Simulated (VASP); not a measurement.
Here is a VASP 6.6.1 calculation.

File INCAR:

```
  PREC = Accurate
  ENCUT = 400
  EDIFF = 1E-6
  ISMEAR = -1
  SIGMA = 0.1
  LREAL = False
  LASPH = True
  NELM = 120
  ALGO = Normal
  ISIF = 2
  LWAVE = False
  LCHARG = False
  GGA = PS
  NBANDS = 60
  GGA_COMPAT = False
```

File KPOINTS:

```
Automatic mesh
0
Gamma
  1 2 2
```

The input POSCAR:

```
Sc2In6H
1.0
    8.9200000000      0.0000000000      0.0000000000
    0.0000000000      4.4600000000      0.0000000000
    0.0000000000      0.0000000000      4.4600000000
Sc In H
2 6 1
Direct
    0.0000000000      0.0000000000      0.0000000000
    0.5000000000      0.0000000000      0.0000000000
    0.0000000000      0.5000000000      0.5000000000
    0.2500000000      0.0000000000      0.5000000000
    0.2500000000      0.5000000000      0.0000000000
    0.5000000000      0.5000000000      0.5000000000
    0.7500000000      0.0000000000      0.5000000000
    0.7500000000      0.5000000000      0.0000000000
    0.0000000000      0.0000000000      0.5000000000
```

Potentials or basis: VASP PAW PBE potentials, release 64 (Sc_sv, In_d, H).

Command:

```bash
$ cat potpaw_PBE.64/Sc_sv/POTCAR potpaw_PBE.64/In_d/POTCAR potpaw_PBE.64/H/POTCAR > POTCAR
$ mpirun -np 1 vasp_std > vasp.out
```

(1) Estimate the pressure.

(2) Predict the band gap on the k mesh.

(3) Predict the largest force.

Results:

(1) 2.6 GPa.

(2) zero (an odd number of electrons rules out a gap without spin polarisation).

(3) 0.340 eV/Å.

Caveat: the k points lie up to 0.70 Å⁻¹ apart, too coarse for converged energies and pressures of a metal; the PAW data sets were made with another functional, which shifts forces and pressure a little; spin-orbit coupling is left out, which moves the levels of the heavy elements.

The PBEsol single point behind this (9 atoms in its input) took 46 s of wall time on one MPI rank of Intel Xeon (Emerald Rapids). The host was shared with other jobs, which can slow a run.
